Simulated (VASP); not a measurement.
## InBiSe4: single point with PBE

The system is InBiSe4.

```
In Bi Se
1.0
     4.03996    0.00000    0.00000
     0.00000    4.03996    0.00000
     0.00000    0.00000    9.30702
In Bi Se
1 1 4
Direct
  0.00000 0.00000 0.00000
  0.50000 0.50000 0.50000
  0.00000 0.00000 0.65163
  0.50000 0.50000 0.13060
  0.50000 0.50000 0.86940
  0.00000 0.00000 0.34837
```

The cell was generated, and may not be a known phase.

* Program: VASP 6.6.1
* Task: single point
* Functional: PBE
* Potentials or basis: VASP PAW PBE potentials, release 64 (In_d, Bi_d, Se)
* Cutoff: 500 eV
* k mesh: 3 × 3 × 2
* Occupations: gaussian, width 0.15 eV
* Spin: no spin polarisation
* Dipole correction: no
* Further INCAR settings: ALGO = Normal; EDIFF = 1e-06; NBANDS = 35

```yaml
Pressure: 0.1 GPa
Largest_force: 0.039 eV/Å
Band_gap_on_the_k_mesh: zero (bands 26 and 27 overlap by 0.40 eV)
```

Forces in eV/Å, atoms in the order of the input:
```
In   0.000  0.000  0.000
Bi   0.000  0.000  0.000
Se   0.000  0.000 -0.039
Se   0.000  0.000 -0.020
Se   0.000  0.000  0.020
Se   0.000  0.000  0.039
```

Stress tensor (GPa, compression positive):
```
-0.12  0.00  0.00
 0.00 -0.12  0.00
 0.00  0.00  0.61
```

Levels at points of the mesh, in eV from the Fermi level:
| k point | band 24 | band 25 | band 26 | band 27 | band 28 | band 29 |
| --- | --- | --- | --- | --- | --- | --- |
| (0.00, 0.00, 0.00) | -1.63 | -1.48 | -0.43 | 0.28 | 0.28 | 2.73 |
| (0.00, 0.00, 0.50) | -0.86 | -0.68 | -0.27 | -0.27 | 1.00 | 1.74 |

Run time: 36 s on 1 thread of Intel Xeon 8481C, with other jobs on the host, peak memory 0.25 GiB.

Caveat: the k points lie up to 0.52 Å⁻¹ apart; spin-orbit coupling is left out, which moves the levels of the heavy elements.
